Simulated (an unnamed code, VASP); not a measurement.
Co in VASP and in the unnamed code

```
CELL_PARAMETERS angstrom
3.98931 0.00000 0.00000
-1.99466 3.45485 0.00000
0.00000 0.00000 2.45424
ATOMIC_POSITIONS crystal
Co 0.00000 0.00000 0.00000
Co 0.33333 0.66667 0.50000
Co 0.66667 0.33333 0.50000
```

Alike in both runs: task single point; functional revPBE; k mesh 10 × 10 × 14; occupations fermi-dirac, width 0.05 eV; collinear spin.

|  | VASP | unnamed code |
| --- | --- | --- |
| version | VASP 6.6.1 | unnamed code |
| potentials or method | VASP PAW PBE potentials, release 64 (Co) | plane waves (420 eV) with PAW, scalar-relativistic |
| plane-wave cutoff (eV) | 600 | 420 |
| valence electrons in the cell | 27 | 51 |

The unnamed code gave:

| Property | Result |
| --- | --- |
| pressure (GPa) | 0.1 |
| traceless stress, the component that is largest in VASP (GPa) | 0.44 |
| net moment per atom (μB) | 1.67 |
| size of the moment on the site where the two differ most (μB) | 1.72 |

Estimate VASP's values.

pressure (GPa): -0.5; traceless stress, the component that is largest in VASP (GPa): 0.42; net moment per atom (μB): 1.66; size of the moment on the site where the two differ most (μB): 1.66.

VASP's potentials were made for PBE, not for revPBE. Site moments also hang on the region over which each program counts them. The functional is the same, so the differences come from potentials, cutoffs and numerics. VASP's potentials hold 27 valence electrons a cell and the unnamed code's 51, so a difference there can come from the potentials and not from the codes.
